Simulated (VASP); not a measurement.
Runs of VASP 6.6.1 on TiO2. It takes space group P4_2/mnm (No. 136, tetragonal). The conventional cell has a = 4.600 Å, b = 4.600 Å, c = 2.951 Å, α = 90.00°, β = 90.00°, γ = 90.00°. Within 2.6 Å of Ti (site symmetry mmm) lie 6 O at 1.95 to 1.98 Å. O (site symmetry m2m) has 3 Ti at 1.95 to 1.98 Å and 1 O at 2.55 Å within 2.6 Å. 

```tsv
level	share of exact exchange	screening parameter	gap on the mesh (eV)	pressure (GPa)	largest force (eV/Å)
PBE-based screened hybrid with 15 % exact exchange	0.15	0.5 1/Å	(b)	(c)	0.06
PBE-based global hybrid with 35 % exact exchange	0.35	-	5.11	-5.5	0.22
PBE-based screened hybrid with 40 % exact exchange	0.4	0.20787 1/Å	(a)	-6.7	0.25
r2SCAN0	0.25	-	4.43	-4.7	0.17
```

Alike in all rows: task single point; potentials or basis VASP PAW PBE potentials, release 64 (Ti_sv, O); no spin polarisation; cell as given; k mesh 4 × 4 × 4; cutoff (eV) 520; smearing gaussian 0.05 eV.

Question: Fill in the values left out.

Answer: (a) 4.37; (b) 2.33; (c) 1.7.

Caveats: all runs use coarse meshes; the PAW data sets were made with another functional, which shifts forces and pressure a little.

A k mesh can miss the band edges.

Run times: 4 timed runs behind this (inputs of 6 atoms) took 22 to 47 min of wall time each, on 2 MPI ranks of AMD EPYC 7R13 (Zen 3) or Intel Xeon Platinum 8259CL (Skylake/Cascade Lake). For example: r2SCAN0 single point, 42 min. Launch command: `mpirun -np 2 vasp_std > vasp.out`. The hosts were shared with other jobs.
